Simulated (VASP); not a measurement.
# C (P1) in VASP: single point with PBEsol

Aim: the single point of C with PBEsol.

Program: VASP 6.6.1. These are calculated values, not measurements. Logs are shortened: lines on timing, memory, paths and dates and some standing lists are left out, and cuts for length are marked.

### Step 1. The cell of the first run

The typed cell holds 32 atoms: a = 5.006 Å, b = 5.006 Å, c = 8.338 Å, α = 90.00°, β = 90.00°, γ = 120.00°.

### Step 2. Single point, PBEsol

File INCAR:

```
ALGO = Normal
EDIFF = 1E-6
ENCUT = 520
GGA = PS
ISIF = 2
ISMEAR = -1
LASPH = True
LCHARG = False
LREAL = Auto
LWAVE = False
NBANDS = 86
NELM = 100
PREC = Accurate
SIGMA = 0.112
```

File KPOINTS:

```
k-points
0
Gamma
  6 6 2
```

File POSCAR:

```
C
1.0
    5.0063907419      0.0000000000      0.0000000000
   -2.5031953710      4.3356615638      0.0000000000
    0.0000000000      0.0000000000      8.3377385494
C
32
Direct
    0.1716591593      0.3525501189     -0.0041156244
    0.3374833550      0.1703237186      0.2537989153
    0.1909243425      0.3562238374      0.1848561203
    0.3327404736      0.1666345469      0.4525428541
    0.1834884510      0.3451464045      0.5023296155
    0.3344000942      0.1648371280      0.7481417129
    0.1877369221      0.3455444983      0.6768575156
    0.3281883414      0.1777947814      0.9393520741
    0.1688671434      0.8442420946     -0.0005346774
    0.3504923660      0.6862076193      0.2512132022
    0.1765438244      0.8530070776      0.1852276838
    0.3582120940      0.6743160085      0.4392170585
    0.1673083252      0.8210597039      0.5058072971
    0.3242409490      0.6564061697      0.7440493562
    0.1588111901      0.8204484939      0.6943700580
    0.3641894267      0.6859954257      0.9378054917
    0.6601322930      0.3393998767      0.0033985235
    0.8655815553      0.1794911777      0.2475056021
    0.6858477753      0.3507912178      0.1830902937
    0.8544231841      0.1652181540      0.4368676204
    0.6854575679      0.3539309924      0.4996135313
    0.8481773588      0.1649049377      0.7405391718
    0.6667788162      0.3180815614      0.6838070019
    0.8478920736      0.1995321792      0.9206294914
    0.6943504061      0.8673767416     -0.0158541791
    0.8620806614      0.6962695209      0.2468814521
    0.7041434935      0.8752175289      0.1805693464
    0.8439942281      0.6739557405      0.4343091329
    0.6876162938      0.8511060990      0.5048728711
    0.8350547124      0.6645191184      0.7470827927
    0.6764204634      0.8294007609      0.6888185527
    0.8394058790      0.6635981517      0.9335794057
```

Potentials or basis: VASP PAW PBE potentials, release 64 (C).

On the command line:

```console
cat potpaw_PBE.64/C/POTCAR > POTCAR
mpirun -np 1 vasp_std > vasp.out
```

OUTCAR:

```text
EDIFF = 1E-6
   ENCUT = 520
   GGA = PS
   ISIF = 2
   ISMEAR = -1
   LASPH = True
   LREAL = Auto
   NELM = 100
   PREC = Accurate

 ion  position               nearest neighbor table
   1  0.172  0.353  0.996-   8 1.51  16 1.53  24 1.54   3 1.58
   2  0.337  0.170  0.254-  11 1.49   3 1.55  19 1.62   4 1.66
   3  0.191  0.356  0.185-  18 1.51  10 1.53   2 1.55   1 1.58
   4  0.333  0.167  0.453-   5 1.48  13 1.56  21 1.58   2 1.66
   5  0.183  0.345  0.502-   7 1.46   4 1.48  12 1.52  20 1.53
   6  0.334  0.165  0.748-  23 1.54   7 1.54  15 1.56   8 1.60
[... 24 lines left out ...]
  31  0.676  0.829  0.689-  30 1.48  22 1.52  29 1.54  14 1.59
  32  0.839  0.664  0.934-  17 1.52   9 1.53  30 1.56  25 1.58

  LATTYP: Found a hexagonal cell.
 ALAT       =     5.0063907419
 C/A-ratio  =     1.6654190572

  Lattice vectors:

 A1 = (   5.0063907419,   0.0000000000,   0.0000000000)
 A2 = (  -2.5031953710,   4.3356615638,   0.0000000000)
 A3 = (   0.0000000000,   0.0000000000,   8.3377385494)

Analysis of symmetry for initial positions (statically):
=====================================================================
 Subroutine PRICEL returns:
 Original cell was already a primitive cell.

 Routine SETGRP: Setting up the symmetry group for a
 hexagonal supercell.

 Subroutine GETGRP returns: Found  1 space group operations
 (whereof  1 operations were pure point group operations)
 out of a pool of 24 trial point group operations.

The static configuration has the point symmetry C_1 .

Analysis of symmetry for dynamics (positions and initial velocities):
=====================================================================
 Subroutine PRICEL returns:
 Original cell was already a primitive cell.

 Routine SETGRP: Setting up the symmetry group for a
 hexagonal supercell.

 Subroutine GETGRP returns: Found  1 space group operations
 (whereof  1 operations were pure point group operations)
 out of a pool of 24 trial point group operations.

The dynamic configuration has the point symmetry C_1 .

 Subroutine INISYM returns: Found  1 space group operations
 (whereof  1 operations are pure point group operations),
 and found     1 'primitive' translations

----------------------------------------------------------------------------------------

                                     Primitive cell

  volume of cell :     180.9791

  direct lattice vectors                    reciprocal lattice vectors
     5.006390742  0.000000000  0.000000000     0.199744697  0.115322654  0.000000000
    -2.503195371  4.335661564  0.000000000     0.000000000  0.230645309  0.000000000
     0.000000000  0.000000000  8.337738549     0.000000000  0.000000000  0.119936598

  length of vectors
     5.006390742  5.006390742  8.337738549     0.230645309  0.230645309  0.119936598

  position of ions in fractional coordinates (direct lattice)
     0.171659159  0.352550119  0.995884376
     0.337483355  0.170323719  0.253798915
     0.190924342  0.356223837  0.184856120
     0.332740474  0.166634547  0.452542854
     0.183488451  0.345146404  0.502329616
     0.334400094  0.164837128  0.748141713
[... 24 lines left out ...]
     0.676420463  0.829400761  0.688818553
     0.839405879  0.663598152  0.933579406

  ion indices of the primitive-cell ions
   primitive index   ion index
                 1           1
                 2           2
                 3           3
                 4           4
                 5           5
                 6           6
[... 24 lines left out ...]
                31          31
                32          32

----------------------------------------------------------------------------------------

 KPOINTS: k-points

Automatic generation of k-mesh.
 Grid dimensions read from file:
 generate k-points for:    6    6    2

 Generating k-lattice:

  Cartesian coordinates                     Fractional coordinates (reciprocal lattice)
     0.033290783  0.019220442  0.000000000     0.166666667  0.000000000  0.000000000
     0.000000000  0.038440885  0.000000000     0.000000000  0.166666667  0.000000000
     0.000000000  0.000000000  0.059968299     0.000000000  0.000000000  0.500000000

  Length of vectors
     0.038440885  0.038440885  0.059968299

  Shift w.r.t. Gamma in fractional coordinates (k-lattice)
     0.000000000  0.000000000  0.000000000

 Subroutine IBZKPT returns following result:
 ===========================================

 Found     40 irreducible k-points:

 Following reciprocal coordinates:
            Coordinates               Weight
  0.000000  0.000000  0.000000      1.000000
  0.166667  0.000000  0.000000      2.000000
  0.000000  0.166667  0.000000      2.000000
 -0.166667  0.166667  0.000000      2.000000
  0.333333  0.000000  0.000000      2.000000
  0.000000  0.333333  0.000000      2.000000
[... 16 lines left out ...]
  0.000000  0.166667  0.500000      2.000000
 -0.166667  0.166667  0.500000      2.000000
 [... further k-points ...]
   k-points           NKPTS =     40   k-points in BZ     NKDIM =     40   number of bands    NBANDS=     86
   number of dos      NEDOS =    301   number of ions     NIONS =     32
   total plane-waves  NPLWV = 102400
   dimension x,y,z NGX =    40 NGY =   40 NGZ =   64
   dimension x,y,z NGXF=    80 NGYF=   80 NGZF=  128
   ions per type =              32
   NGX,Y,Z   is equivalent  to a cutoff of  13.28, 13.28, 12.76 a.u.
   NGXF,Y,Z  is equivalent  to a cutoff of  26.57, 26.57, 25.52 a.u.
 SYSTEM =  unknown system
   PREC   = accura    normal or accurate (medium, high low for compatibility)
   ISTART =      0    job   : 0-new  1-cont  2-samecut
   ICHARG =      2    charge: 1-file 2-atom 10-const
   ISPIN  =      1    spin polarized calculation?
   LNONCOLLINEAR =      F non collinear calculations
   LSORBIT =      F    spin-orbit coupling
   LASPH  =      T    aspherical Exc in radial PAW
   ENCUT  =  520.0 eV  38.22 Ry    6.18 a.u.   9.31  9.31 15.50*2*pi/ulx,y,z
   NELM   =    100;   NELMIN=  2; NELMDL= -5     # of ELM steps
   EDIFF  = 0.1E-05   stopping-criterion for ELM
   LREAL  =      T    real-space projection
   EDIFFG = 0.1E-04   stopping-criterion for IOM
   NSW    =      0    number of steps for IOM
   IBRION =     -1    ionic relax: 0-MD 1-quasi-New 2-CG
   NFREE  =      0    steps in history (QN), initial steepest desc. (CG)
   ISIF   =      2    stress and relaxation
   ISYM   =      2    0-nonsym 1-usesym 2-fastsym
   POTIM  = 0.5000    time-step for ionic-motion
   TEBEG  =    0.0;   TEEND  =   0.0 temperature during run
   PSTRESS=    0.0 pullay stress
   NELECT =     128.0000    total number of electrons
   NUPDOWN=      -1.0000    fix difference up-down
   EMIN   =  10.00;   EMAX   =-10.00  energy-range for DOS
   EFERMI =   0.00;   METHOD = LEGACY
   ISMEAR =    -1;   SIGMA  =   0.11  broadening in eV -4-tet -1-fermi 0-gaus
   EFERMI_NEDOS =   21; number of points for ismear=-14 and -15
   IALGO  =     38    algorithm
   IMIX   =      4    mixing-type and parameters
     AMIX     =   0.40;   BMIX     =  1.00
     AMIX_MAG =   1.60;   BMIX_MAG =  1.00
  volume/ion in A,a.u.               =       5.66        38.17
  Fermi-wavevector in a.u.,A,eV,Ry     =   1.458597  2.756349 28.946471  2.127506
  Thomas-Fermi vector in A             =   2.575263
   LORBIT       =      0    0 simple, 1 ext, 2 COOP (PROOUT), +10 PAW based schemes
   GGA     = PS    functional components
   LHFCALC =     F    Hartree Fock is set to
   AEXX    =    0.0000 exact exchange contribution
   IVDW    =     0    specifies the selected vdW correction
   LEPSILON=     F    determine dielectric tensor
   LRPA    =     F    only Hartree local field effects (RPA)
 non-spin polarized calculation
  energy-cutoff  :      520.00
  volume of cell :      180.98
 maximum number of plane-waves:      4904
 NGX is ok and might be reduce to    40

 number of electron     128.0000001 magnetization

 Free energy of the ion-electron system (eV)
  ---------------------------------------------------
  ext. energy  EPLUGINS =         0.00000000
  ---------------------------------------------------
  free energy    TOTEN  =      -303.68769234 eV

  energy without entropy =     -303.68769116  energy(sigma->0) =     -303.68769175

 E-fermi :  11.6491     XC(G=0): -13.4447

 val. band max:       10.3868962644   @ k =   0.0000   0.0000   0.0000
 cond. band min:      12.9855063014   @ k =   0.3333   0.3333   0.0000
 fundamental gap:      2.5986100370
 Fermi energy:        11.6490897484

 k-point     1 :       0.0000    0.0000    0.0000
  band No.  band energies     occupation
      1     -11.9268      2.00000
      2     -10.2833      2.00000
      3     -10.0934      2.00000
      4      -6.8856      2.00000
      5      -6.6634      2.00000
      6      -6.3923      2.00000
[... 68 lines left out ...]
     75      15.7645      0.00000
     76      15.8113      0.00000

 k-point     2 :       0.1667    0.0000    0.0000
  band No.  band energies     occupation
      1     -11.7554      2.00000
      2     -10.1157      2.00000
      3      -9.9269      2.00000
      4      -7.7925      2.00000
      5      -7.0654      2.00000
      6      -6.7537      2.00000
[... 68 lines left out ...]
     75      16.1392      0.00000
     76      16.2133      0.00000

 k-point     3 :       0.0000    0.1667    0.0000
  band No.  band energies     occupation
      1     -11.7546      2.00000
      2     -10.1154      2.00000
      3      -9.9254      2.00000
      4      -7.8147      2.00000
      5      -6.9658      2.00000
      6      -6.8400      2.00000
[... 1648 lines left out ...]
     75      16.0205      0.00000
     76      16.0934      0.00000

 k-point    24 :      -0.1667    0.1667    0.5000
  band No.  band energies     occupation
      1     -11.5029      2.00000
      2     -11.0955      2.00000
      3      -8.0925      2.00000
      4      -7.9914      2.00000
      5      -7.5379      2.00000
      6      -7.1851      2.00000
[... 68 lines left out ...]
     75      16.0250      0.00000
     76      16.1907      0.00000

 [... further k-points ...]

 [bands above 76 left out]

------------------------ aborting loop because EDIFF is reached ----------------------------------------

  FORCE on cell =-STRESS in cart. coord.  units (eV):
  Direction    XX          YY          ZZ          XY          YZ          ZX
  --------------------------------------------------------------------------------------
  -------------------------------------------------------------------------------------
  Total        1.2859018      2.3997047      2.1219221      0.3155275      1.0251877      0.3160236
  in kB       11.3838718     21.2441812     18.7850182      2.7933121      9.0758140      2.7977041
  external PRESSURE =      17.1376904 kB  Pullay stress =       0.0000000 kB

 VOLUME and BASIS-vectors are now :
 -----------------------------------------------------------------------------
  energy-cutoff  :      520.00
  volume of cell :      180.98
      direct lattice vectors                 reciprocal lattice vectors
     5.006390742  0.000000000  0.000000000     0.199744697  0.115322654  0.000000000
    -2.503195371  4.335661564  0.000000000     0.000000000  0.230645309  0.000000000
     0.000000000  0.000000000  8.337738549     0.000000000  0.000000000  0.119936598

 POSITION                                       TOTAL-FORCE (eV/Angst)
 -----------------------------------------------------------------------------------
     -0.02311      1.52854      8.30342         1.483578      0.703312      0.590496
      1.26322      0.73847      2.11611         1.463753      2.622680     -0.397087
      0.06414      1.54447      1.54128        -0.262220     -0.586950      0.611563
      1.24871      0.72247      3.77318         2.588545      0.125232     -4.234813
      0.05465      1.49644      4.18829         0.403937     -0.817362     -1.790808
      1.26152      0.71468      6.23781         0.818259     -0.066055      0.515787
[... 24 lines left out ...]
      1.31027      3.59600      5.74319        -1.429475      0.788976     -1.251849
      2.54128      2.87714      7.78394        -1.309780      2.350676      0.310371
 -----------------------------------------------------------------------------------
    total drift:                                0.005696     -0.015507     -0.033801

  FREE ENERGIE OF THE ION-ELECTRON SYSTEM (eV)
  ---------------------------------------------------
  free  energy   TOTEN  =      -303.6876923440 eV

  energy  without entropy=     -303.6876911553  energy(sigma->0) =     -303.68769175
```

Wall time 9.8 min (1 thread of Intel Xeon 6975P-C (Granite Rapids), shared host); peak memory 0.51 GiB.

What came out:

```
Free energy            : -303.6877 eV
Pressure               : 1.7 GPa
Largest force          : 4.965 eV/Å
Band gap on the k mesh : 2.60 eV (least direct gap 3.51 eV)
```

Forces in eV/Å, atoms in the order of the input:
```
C    1.484  0.703  0.590
C    1.464  2.623 -0.397
C   -0.262 -0.587  0.612
C    2.589  0.125 -4.235
C    0.404 -0.817 -1.791
C    0.818 -0.066  0.516
C   -1.570 -2.566  3.148
C    0.976 -0.518 -1.194
C    1.672 -0.216 -0.406
C    1.104  0.707 -1.084
C    2.158 -0.732  0.620
C   -2.035  0.753 -0.612
C    0.398  2.417 -0.569
C    2.615  2.837  2.614
C    0.640  1.496 -2.482
C   -3.454 -0.552 -1.455
C    1.105  0.764 -2.528
C   -2.630  2.524  0.618
C   -0.231 -0.588  2.479
C   -2.220  3.197 -0.336
C   -0.437 -4.031 -0.517
C   -1.433  1.327  0.678
C    0.189  2.472 -0.074
C    0.693 -2.170  3.208
C    0.492 -1.616  3.015
C   -2.192 -2.611 -0.064
C   -0.867 -4.106 -0.250
C    0.449  0.705  0.661
C    0.423 -2.330 -1.497
C    0.395 -2.283  1.675
C   -1.429  0.789 -1.252
C   -1.310  2.351  0.310
```

Caveat: the atoms stand as in a frame of molecular dynamics; the PAW data sets were made with another functional, which shifts forces and pressure a little. A k mesh can miss the band edges.
